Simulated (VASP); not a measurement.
# NaGa3 (P1) in VASP: single point with LDA

Aim: the single point of NaGa3 with LDA.

Everything below comes from runs of VASP 6.6.1. Logs are shortened: lines on timing, memory, paths and dates and some standing lists are left out, and cuts for length are marked.

## 1. The cell of the first run

The typed cell holds 4 atoms: a = 4.246 Å, b = 4.269 Å, c = 4.300 Å, α = 91.70°, β = 89.37°, γ = 89.98°.

## 2. Single point, LDA

The input, INCAR:

```
SYSTEM = NaGa3
PREC = Accurate
ENCUT = 520
EDIFF = 1E-6
ISMEAR = 1
SIGMA = 0.1
LREAL = .False.
LASPH = .True.
NELM = 100
ALGO = Normal
ISIF = 2
LWAVE = .False.
LCHARG = .False.
GGA = CA
NBANDS = 31
```

The input, KPOINTS:

```
Automatic mesh
0
Gamma
  4 4 4
  0 0 0
```

The input, POSCAR:

```
NaGa3
1.0
    4.2456200000      0.0009000000      0.0234600000
    0.0009000000      4.2683400000     -0.0636300000
    0.0234600000     -0.0636300000      4.2995000000
Na Ga
1 3
Direct
    0.0016705800      0.0021045058      0.9959477035
    0.9969000000      0.5002300000      0.5100200000
    0.5013800000      0.0047400000      0.5068800000
    0.4916200000      0.4950400000      0.9987700000
```

Potentials or basis: VASP PAW LDA potentials, release 64 (Na_pv, Ga_d).

Launch:

```bash
$ cat potpaw_LDA.64/Na_pv/POTCAR potpaw_LDA.64/Ga_d/POTCAR > POTCAR
$ mpirun -np 1 vasp_std > vasp.out
```

OUTCAR:

```text
SYSTEM = NaGa3
   PREC = Accurate
   ENCUT = 520
   EDIFF = 1E-6
   ISMEAR = 1
   LREAL = .False.
   LASPH = .True.
   NELM = 100
   ISIF = 2
   GGA = CA

 ion  position               nearest neighbor table
   1  0.002  0.002  0.996-
   2  0.997  0.500  0.510-
   3  0.501  0.005  0.507-
   4  0.492  0.495  0.999-

  LATTYP: Found a triclinic cell.
 ALAT       =     5.9684817375
 B/A-ratio  =     0.7152261725
 C/A-ratio  =     0.7113509093
 COS(alpha) =     0.0003404210
 COS(beta)  =     0.0081522756
 COS(gamma) =     0.6938295456

  Lattice vectors:

 A1 = (  -0.0243600000,  -4.2047100000,  -4.2358700000)
 A2 = (  -0.0009000000,  -4.2683400000,   0.0636300000)
 A3 = (  -4.2456200000,  -0.0009000000,  -0.0234600000)

Analysis of symmetry for initial positions (statically):
=====================================================================
 Subroutine PRICEL returns:
 Original cell was already a primitive cell.

 Routine SETGRP: Setting up the symmetry group for a
 triclinic supercell.

 Subroutine GETGRP returns: Found  1 space group operations
 (whereof  1 operations were pure point group operations)
 out of a pool of  2 trial point group operations.

The static configuration has the point symmetry C_1 .

Analysis of symmetry for dynamics (positions and initial velocities):
=====================================================================
 Subroutine PRICEL returns:
 Original cell was already a primitive cell.

 Routine SETGRP: Setting up the symmetry group for a
 triclinic supercell.

 Subroutine GETGRP returns: Found  1 space group operations
 (whereof  1 operations were pure point group operations)
 out of a pool of  2 trial point group operations.

The dynamic configuration has the point symmetry C_1 .

 Subroutine INISYM returns: Found  1 space group operations
 (whereof  1 operations are pure point group operations),
 and found     1 'primitive' translations

----------------------------------------------------------------------------------------

                                     Primitive cell

  volume of cell :      77.8949

  direct lattice vectors                    reciprocal lattice vectors
     4.245620000  0.000900000  0.023460000     0.235543981 -0.000068840 -0.001286252
[... 81 lines left out ...]
   PREC   = accura    normal or accurate (medium, high low for compatibility)
   ISTART =      0    job   : 0-new  1-cont  2-samecut
   ICHARG =      2    charge: 1-file 2-atom 10-const
   ISPIN  =      1    spin polarized calculation?
   LNONCOLLINEAR =      F non collinear calculations
   LSORBIT =      F    spin-orbit coupling
   LASPH  =      T    aspherical Exc in radial PAW
   ENCUT  =  520.0 eV  38.22 Ry    6.18 a.u.   7.89  7.94  8.00*2*pi/ulx,y,z
   NELM   =    100;   NELMIN=  2; NELMDL= -5     # of ELM steps
   EDIFF  = 0.1E-05   stopping-criterion for ELM
   LREAL  =      F    real-space projection
   EDIFFG = 0.1E-04   stopping-criterion for IOM
   NSW    =      0    number of steps for IOM
   IBRION =     -1    ionic relax: 0-MD 1-quasi-New 2-CG
   NFREE  =      0    steps in history (QN), initial steepest desc. (CG)
   ISIF   =      2    stress and relaxation
   ISYM   =      2    0-nonsym 1-usesym 2-fastsym
   POTIM  = 0.5000    time-step for ionic-motion
   TEBEG  =    0.0;   TEEND  =   0.0 temperature during run
   PSTRESS=    0.0 pullay stress
   NELECT =      46.0000    total number of electrons
   NUPDOWN=      -1.0000    fix difference up-down
   EMIN   =  10.00;   EMAX   =-10.00  energy-range for DOS
   EFERMI =   0.00;   METHOD = LEGACY
   ISMEAR =     1;   SIGMA  =   0.10  broadening in eV -4-tet -1-fermi 0-gaus
   EFERMI_NEDOS =   21; number of points for ismear=-14 and -15
   IALGO  =     38    algorithm
   IMIX   =      4    mixing-type and parameters
     AMIX     =   0.40;   BMIX     =  1.00
     AMIX_MAG =   1.60;   BMIX_MAG =  1.00
  volume/ion in A,a.u.               =      19.47       131.42
  Fermi-wavevector in a.u.,A,eV,Ry     =   1.373487  2.595513 25.666917  1.886465
  Thomas-Fermi vector in A             =   2.498999
   LORBIT       =      0    0 simple, 1 ext, 2 COOP (PROOUT), +10 PAW based schemes
   GGA     = CA    functional components
   LHFCALC =     F    Hartree Fock is set to
   AEXX    =    0.0000 exact exchange contribution
   IVDW    =     0    specifies the selected vdW correction
   LEPSILON=     F    determine dielectric tensor
   LRPA    =     F    only Hartree local field effects (RPA)
 non-spin polarized calculation
 Methfessel and Paxton  Order N= 1 SIGMA  =   0.10
  energy-cutoff  :      520.00
  volume of cell :       77.89
 maximum number of plane-waves:      2109
   NGX = 15   NGY = 15   NGZ = 15

 number of electron      45.9999993 magnetization

 Free energy of the ion-electron system (eV)
  ---------------------------------------------------
  ext. energy  EPLUGINS =         0.00000000
  ---------------------------------------------------
  free energy    TOTEN  =       -12.20946613 eV

  energy without entropy =      -12.21005349  energy(sigma->0) =      -12.20966192

 E-fermi :   4.0608     XC(G=0): -10.5936

 val. band max:        4.0536729608   @ k =   0.0000   0.0000   0.5000
 cond. band min:       4.1252590560   @ k =   0.0000   0.0000   0.5000
 fundamental gap:      0.0715860953
 Fermi energy:         4.0608452905

 k-point     1 :       0.0000    0.0000    0.0000
  band No.  band energies     occupation
      1     -19.7548      2.00000
      2     -19.7529      2.00000
      3     -19.7500      2.00000
      4     -10.8665      2.00000
      5     -10.8618      2.00000
      6     -10.8596      2.00000
[... 805 lines left out ...]
     30      11.1470      0.00000
     31      12.2650      0.00000

 [... further k-points ...]
[... 5 lines left out ...]
  --------------------------------------------------------------------------------------
  -------------------------------------------------------------------------------------
  Total       -1.4289499     -1.1153351     -1.0928541     -0.0033464      0.4606282     -0.1779728
  in kB      -29.3912777    -22.9407096    -22.4783100     -0.0688302      9.4744065     -3.6606231
  external PRESSURE =     -24.9367658 kB  Pullay stress =       0.0000000 kB

 VOLUME and BASIS-vectors are now :
 -----------------------------------------------------------------------------
  energy-cutoff  :      520.00
  volume of cell :       77.89
      direct lattice vectors                 reciprocal lattice vectors
     4.245620000  0.000900000  0.023460000     0.235543981 -0.000068840 -0.001286252
     0.000900000  4.268340000 -0.063630000    -0.000068840  0.234334836  0.003468389
     0.023460000 -0.063630000  4.299500000    -0.001286252  0.003468389  0.232643533

 POSITION                                       TOTAL-FORCE (eV/Angst)
 -----------------------------------------------------------------------------------
      0.03046     -0.05439      4.28198        -0.070861     -0.054776      0.171090
      4.24487      2.10360      2.18439        -0.007019      0.022555     -0.153115
      2.14056     -0.01157      2.19079        -0.013915     -0.067297     -0.122595
      2.11111      2.04989      4.27425         0.091795      0.099519      0.104621
 -----------------------------------------------------------------------------------
    total drift:                               -0.000007      0.000674      0.000793

  FREE ENERGIE OF THE ION-ELECTRON SYSTEM (eV)
  ---------------------------------------------------
  free  energy   TOTEN  =       -12.2094661285 eV

  energy  without entropy=      -12.2100534904  energy(sigma->0) =      -12.20966192
```

OSZICAR:

```text
N       E                     dE             d eps       ncg     rms          rms(c)
DAV:   1     0.338748581403E+03    0.33875E+03   -0.22718E+04  2284   0.259E+03
DAV:   2     0.277674239577E+02   -0.31098E+03   -0.30153E+03  2260   0.534E+02
DAV:   3    -0.112236088867E+02   -0.38991E+02   -0.38289E+02  2582   0.151E+02
DAV:   4    -0.122938483691E+02   -0.10702E+01   -0.10689E+01  2551   0.279E+01
DAV:   5    -0.123185737850E+02   -0.24725E-01   -0.24724E-01  2627   0.435E+00    0.156E+00
DAV:   6    -0.122333749631E+02    0.85199E-01   -0.17945E-01  2895   0.489E+00    0.762E-01
DAV:   7    -0.122121883875E+02    0.21187E-01   -0.26826E-02  2790   0.163E+00    0.228E-01
DAV:   8    -0.122094543091E+02    0.27341E-02   -0.50041E-03  2442   0.885E-01    0.265E-02
DAV:   9    -0.122094689335E+02   -0.14624E-04   -0.52048E-04  2619   0.606E-01    0.147E-02
DAV:  10    -0.122094656771E+02    0.32564E-05   -0.62819E-05  3101   0.223E-01    0.593E-03
DAV:  11    -0.122094654340E+02    0.24310E-06   -0.16146E-05  3380   0.112E-01    0.142E-03
DAV:  12    -0.122094661285E+02   -0.69454E-06   -0.75560E-06  2211   0.220E-02
   1 F= -.12209466E+02 E0= -.12209662E+02  d E =0.587362E-03
```

stdout:

```text
POSCAR found type information on POSCAR NaGa
 POSCAR found :  2 types and       4 ions
 scaLAPACK will be used
 LDA part: xc-table for (Slater(with rela. corr.)+CA(PZ))
 , standard interpolation
 POSCAR, INCAR and KPOINTS ok, starting setup
 FFT: planning ... GRIDC
 FFT: planning ... GRID_SOFT
 FFT: planning ... GRID
 WAVECAR not read
 entering main loop
```

Run time: 45 s. Hardware: 1 thread of Intel Xeon Platinum 8259CL at 2.50GHz (Skylake/Cascade Lake), shared host; peak memory 0.2 GiB.

What came out:

```yaml
Free_energy: -12.2095 eV
Pressure: -2.5 GPa
Largest_force: 0.193 eV/Å
Band_gap_on_the_k_mesh: zero (bands 23 and 24 overlap by 4.26 eV)
```

Forces on the atoms (eV/Å):
```
Na  -0.071 -0.055  0.171
Ga  -0.007  0.023 -0.153
Ga  -0.014 -0.067 -0.123
Ga   0.092  0.100  0.105
```

Stress tensor (GPa, compression positive):
```
-2.94 -0.01 -0.37
-0.01 -2.29  0.95
-0.37  0.95 -2.25
```

Caveat: the k points lie up to 0.37 Å⁻¹ apart, too coarse for converged energies and pressures of a metal.

The gap in the log of VASP goes by the Fermi energy; the results here count the filled bands.